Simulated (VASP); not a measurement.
# Li5Ge2N (Cm) in VASP: single point with PBE

Aim: the single point of Li5Ge2N with PBE.

All numbers are computed with VASP 6.6.1; they aren't measurements. Logs are shortened: lines on timing, memory, paths and dates and some standing lists are left out, and cuts for length are marked.

**1. The cell of the first run**

It takes space group Cm (No. 8, monoclinic). Conventional cell: a = 9.358 Å, b = 2.916 Å, c = 7.630 Å, α = 90.00°, β = 93.46°, γ = 90.00°. Li (site symmetry m) has 1 N at 1.95 Å and 7 Li at 2.63 to 2.92 Å and 5 Ge at 2.63 to 3.12 Å within 3.2 Å. Li (site symmetry m) has 1 N at 1.97 Å and 4 Ge at 2.58 to 2.62 Å and 4 Li at 2.65 to 2.68 Å within 2.7 Å. Li (site symmetry m) has 8 Li at 2.63 to 3.41 Å and 5 Ge at 2.70 to 2.99 Å and 1 N at 2.87 Å within 3.5 Å. Li (site symmetry m) has 4 Ge at 2.62 to 3.40 Å and 10 Li at 2.68 to 3.40 Å and 1 N at 3.61 Å within 3.7 Å. Within 3.0 Å of Li (site symmetry m) lie 2 N at 2.01 Å and 3 Ge at 2.62 to 2.76 Å and 8 Li at 2.65 to 2.92 Å. Ge (site symmetry m) has 11 Li at 2.58 to 3.43 Å and 2 Ge at 2.92 Å within 3.5 Å. Ge (site symmetry m) has 2 N at 1.93 Å and 8 Li at 2.62 to 2.76 Å within 2.8 Å. Within 2.6 Å of N (site symmetry m) lie 2 Ge at 1.93 Å and 4 Li at 1.95 to 2.01 Å.

**2. Single point, PBE (12.99 Å³/atom)**

The input, INCAR:

```
ALGO = Normal
EDIFF = 1E-6
ENCUT = 750
GGA = PE
GGA_COMPAT = F
ISIF = 2
ISMEAR = 0
LASPH = T
LCHARG = F
LREAL = F
LWAVE = F
NBANDS = 34
NELM = 120
PREC = Accurate
SIGMA = 0.1
```

The input, KPOINTS:

```
k-points
0
Gamma
  12 12 4
```

The input, POSCAR:

```
Li5Ge2N
1.0
    4.6789029265     -1.4578322853      0.0190698977
    4.6789029265      1.4578322853      0.0190698977
   -0.4910644154      0.0000000000      7.6143263523
Li Ge N
5 2 1
Direct
    0.7734295802      0.7734295802      0.6553446068
    0.6140153630      0.6140153630      0.1128904100
    0.5051773102      0.5051773102      0.5319866532
    0.9080067356      0.9080067356      0.2510724446
    0.3004329193      0.3004329193      0.9486697813
    0.2041889230      0.2041889230      0.3758243984
    0.0292304034      0.0292304034      0.8401519899
    0.6644860000      0.6644860000      0.8660596860
```

Potentials or basis: VASP PAW PBE potentials, release 64 (Li_sv, Ge_d, N).

Command:

```console
$ cat potpaw_PBE.64/Li_sv/POTCAR potpaw_PBE.64/Ge_d/POTCAR potpaw_PBE.64/N/POTCAR > POTCAR
$ mpirun -np 1 vasp_std > vasp.out
```

OUTCAR:

```text
EDIFF = 1E-6
   ENCUT = 750
   GGA = PE
   ISIF = 2
   ISMEAR = 0
   LASPH = T
   LREAL = F
   NELM = 120
   PREC = Accurate

 ion  position               nearest neighbor table
   1  0.773  0.773  0.655-   8 1.95   6 2.63   6 2.63   7 2.70
   2  0.614  0.614  0.113-   8 1.97   6 2.58   6 2.58   7 2.62   7 2.62
   3  0.505  0.505  0.532-   6 2.70   6 2.70
   4  0.908  0.908  0.251-   6 2.62   6 2.62
   5  0.300  0.300  0.949-   8 2.01   8 2.01   7 2.62   7 2.76   7 2.76
   6  0.204  0.204  0.376-   2 2.58   2 2.58   4 2.62   4 2.62   1 2.63   1 2.63   3 2.70   3 2.70

   7  0.029  0.029  0.840-   8 1.93   8 1.93   5 2.62   2 2.62   2 2.62   1 2.70   5 2.76   5 2.76

   8  0.664  0.664  0.866-   7 1.93   7 1.93   1 1.95   2 1.97   5 2.01   5 2.01

  LATTYP: Found a base centered monoclinic cell.
 ALAT       =     9.3578835762
 B/A-ratio  =     0.3115730760
 C/A-ratio  =     0.8153707795
 COS(beta)  =    -0.0602906948

  Lattice vectors:

 A1 = (   4.6789029265,  -1.4578322853,   0.0190698977)
 A2 = (   4.6789029265,   1.4578322853,   0.0190698977)
 A3 = (  -0.4910644154,   0.0000000000,   7.6143263523)

Analysis of symmetry for initial positions (statically):
=====================================================================
 Subroutine PRICEL returns:
 Original cell was already a primitive cell.

 Routine SETGRP: Setting up the symmetry group for a
 base centered monoclinic supercell.

 Subroutine GETGRP returns: Found  2 space group operations
 (whereof  2 operations were pure point group operations)
 out of a pool of  4 trial point group operations.

The static configuration has the point symmetry C_1h.

Analysis of symmetry for dynamics (positions and initial velocities):
=====================================================================
 Subroutine PRICEL returns:
 Original cell was already a primitive cell.

 Routine SETGRP: Setting up the symmetry group for a
 base centered monoclinic supercell.

 Subroutine GETGRP returns: Found  2 space group operations
 (whereof  2 operations were pure point group operations)
 out of a pool of  4 trial point group operations.

The dynamic configuration has the point symmetry C_1h.

 Subroutine INISYM returns: Found  2 space group operations
 (whereof  2 operations are pure point group operations),
 and found     1 'primitive' translations

----------------------------------------------------------------------------------------

                                     Primitive cell

  volume of cell :     103.9028

[... 107 lines left out ...]
   ISYM   =      2    0-nonsym 1-usesym 2-fastsym
   POTIM  = 0.5000    time-step for ionic-motion
   TEBEG  =    0.0;   TEEND  =   0.0 temperature during run
   PSTRESS=    0.0 pullay stress
   NELECT =      48.0000    total number of electrons
   NUPDOWN=      -1.0000    fix difference up-down
   EMIN   =  10.00;   EMAX   =-10.00  energy-range for DOS
   EFERMI =   0.00;   METHOD = LEGACY
   ISMEAR =     0;   SIGMA  =   0.10  broadening in eV -4-tet -1-fermi 0-gaus
   EFERMI_NEDOS =   21; number of points for ismear=-14 and -15
   IALGO  =     38    algorithm
   IMIX   =      4    mixing-type and parameters
     AMIX     =   0.40;   BMIX     =  1.00
     AMIX_MAG =   1.60;   BMIX_MAG =  1.00
  volume/ion in A,a.u.               =      12.99        87.65
  Fermi-wavevector in a.u.,A,eV,Ry     =   1.265551  2.391544 21.791339  1.601618
  Thomas-Fermi vector in A             =   2.398798
   LORBIT       =      0    0 simple, 1 ext, 2 COOP (PROOUT), +10 PAW based schemes
   GGA     = PE    functional components
   LHFCALC =     F    Hartree Fock is set to
   AEXX    =    0.0000 exact exchange contribution
   IVDW    =     0    specifies the selected vdW correction
   LEPSILON=     F    determine dielectric tensor
   LRPA    =     F    only Hartree local field effects (RPA)
 non-spin polarized calculation
 Gauss-broadening in eV      SIGMA  =   0.10
  energy-cutoff  :      750.00
  volume of cell :      103.90
 maximum number of plane-waves:      4877
 NGX is ok and might be reduce to    48
   NGX = 21   NGY = 21   NGZ = 35

 number of electron      47.9999996 magnetization

 Free energy of the ion-electron system (eV)
  ---------------------------------------------------
  ext. energy  EPLUGINS =         0.00000000
  ---------------------------------------------------
  free energy    TOTEN  =       -29.31623626 eV

  energy without entropy =      -29.31095617  energy(sigma->0) =      -29.31359622

 E-fermi :   4.1248     XC(G=0):  -9.6044

 val. band max:        4.1192508722   @ k =  -0.1667   0.1667   0.5000
 cond. band min:       4.1331177089   @ k =  -0.1667   0.5000   0.2500
 fundamental gap:      0.0138668367
 Fermi energy:         4.1247704062

 k-point     1 :       0.0000    0.0000    0.0000
  band No.  band energies     occupation
      1     -42.0213      2.00000
      2     -41.9030      2.00000
      3     -41.7431      2.00000
      4     -41.4785      2.00000
      5     -41.4140      2.00000
      6     -20.6059      2.00000
[... 877 lines left out ...]
     33      10.5990      0.00000
     34      10.9191      0.00000

 [... further k-points ...]

------------------------ aborting loop because EDIFF is reached ----------------------------------------

  FORCE on cell =-STRESS in cart. coord.  units (eV):
  Direction    XX          YY          ZZ          XY          YZ          ZX
  --------------------------------------------------------------------------------------
  -------------------------------------------------------------------------------------
  Total        2.7807007      2.7661972      2.7811696      0.0000000      0.0000000     -0.0127712
  in kB       42.8783048     42.6546613     42.8855345      0.0000000      0.0000000     -0.1969311
  external PRESSURE =      42.8061669 kB  Pullay stress =       0.0000000 kB

 VOLUME and BASIS-vectors are now :
 -----------------------------------------------------------------------------
  energy-cutoff  :      750.00
  volume of cell :      103.90
      direct lattice vectors                 reciprocal lattice vectors
     4.678902927 -1.457832285  0.019069898     0.106834576 -0.342974981  0.006889993
     4.678902927  1.457832285  0.019069898     0.106834576  0.342974981  0.006889993
    -0.491064415  0.000000000  7.614326352    -0.000535129  0.000000000  0.131296870

 POSITION                                       TOTAL-FORCE (eV/Angst)
 -----------------------------------------------------------------------------------
      6.91579      0.00000      5.01951         0.007492      0.000000     -0.009198
      5.69040      0.00000      0.88300        -0.006689      0.000000      0.003946
      4.46611      0.00000      4.06999         0.000283      0.000000     -0.001298
      8.37366      0.00000      1.94638         0.004371      0.000000      0.002185
      2.34553      0.00000      7.23494         0.002951      0.000000      0.001393
      1.72621      0.00000      2.86944        -0.001715      0.000000      0.002722
     -0.13904      0.00000      6.39831         0.005080      0.000000      0.002933
      5.79284      0.00000      6.61980        -0.011773      0.000000     -0.002683
 -----------------------------------------------------------------------------------
    total drift:                               -0.000844      0.000000      0.000311

  FREE ENERGIE OF THE ION-ELECTRON SYSTEM (eV)
  ---------------------------------------------------
  free  energy   TOTEN  =       -29.3162362604 eV

  energy  without entropy=      -29.3109561703  energy(sigma->0) =      -29.31359622
```

stdout:

```text
POSCAR found type information on POSCAR LiGeN
 POSCAR found :  3 types and       8 ions
 scaLAPACK will be used
 LDA part: xc-table for (Slater+PW92), standard interpolation
 POSCAR, INCAR and KPOINTS ok, starting setup
 FFT: planning ... GRIDC
 FFT: planning ... GRID_SOFT
 FFT: planning ... GRID
 WAVECAR not read
 entering main loop
```

Run time: 39 min. Hardware: 1 thread of Intel Xeon 8259CL, shared host; peak memory 1 GiB.

What came out:

```
Free energy            : -29.3162 eV
Pressure               : 4.3 GPa
Largest force          : 0.012 eV/Å
Band gap on the k mesh : zero (bands 24 and 25 overlap by 1.01 eV)
```

Forces on the atoms (eV/Å):
```
Li   0.007  0.000 -0.009
Li  -0.007  0.000  0.004
Li   0.000  0.000 -0.001
Li   0.004  0.000  0.002
Li   0.003  0.000  0.001
Ge  -0.002  0.000  0.003
Ge   0.005  0.000  0.003
N   -0.012  0.000 -0.003
```

Levels at points of the mesh, in eV from the Fermi level:
```csv
k point,band 22,band 23,band 24,band 25,band 26,band 27
"(0.00, 0.00, 0.00)",-2.20,-1.72,0.01,0.82,1.27,3.62
"(0.50, 0.00, 0.00)",-2.71,-1.73,-0.42,0.69,1.24,2.44
"(0.50, 0.50, 0.00)",-2.53,-1.37,-1.15,1.64,3.13,4.51
"(0.00, 0.00, 0.50)",-2.46,-1.81,-0.77,1.53,2.80,3.06
"(0.50, 0.00, 0.50)",-2.68,-1.06,-0.49,0.10,1.28,2.35
"(0.50, 0.50, 0.50)",-2.52,-1.59,-0.91,1.51,2.57,4.00
```

Caveat: the cell stands under pressure.
